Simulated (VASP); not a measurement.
A run of VASP 6.6.1:

INCAR

```
ALGO = Normal
EDIFF = 1E-7
ENCUT = 520
GGA = PE
ISIF = 2
ISMEAR = -1
LASPH = True
LCHARG = False
LREAL = False
LWAVE = False
NBANDS = 11
NELM = 80
PREC = Accurate
SIGMA = 0.06122561905347299
```

The input KPOINTS:

```
k-points
0
Gamma
  12 12 12
```

Contents of POSCAR:

```
Ca
1.0
   -2.1777501232      2.1777501232      2.1777501232
    2.1777501232     -2.1777501232      2.1777501232
    2.1777501232      2.1777501232     -2.1777501232
Ca
1
Direct
    0.0000000000      0.0000000000      0.0000000000
```

Potentials or basis: VASP PAW PBE potentials, release 64 (Ca_sv).

Run with:

```sh
$ cat potpaw_PBE.64/Ca_sv/POTCAR > POTCAR
$ mpirun -np 1 vasp_std > vasp.out
```

Hardware: 1 thread of Intel(R) Xeon(R) 6975P-C (Granite Rapids), on a shared host.

How long does it take, and how much memory?

Wall time 14 s on 1 thread of Intel(R) Xeon(R) 6975P-C (Granite Rapids), with other jobs on the host, peak memory 0.17 GiB. Counts: scf iterations 13, k points 72.
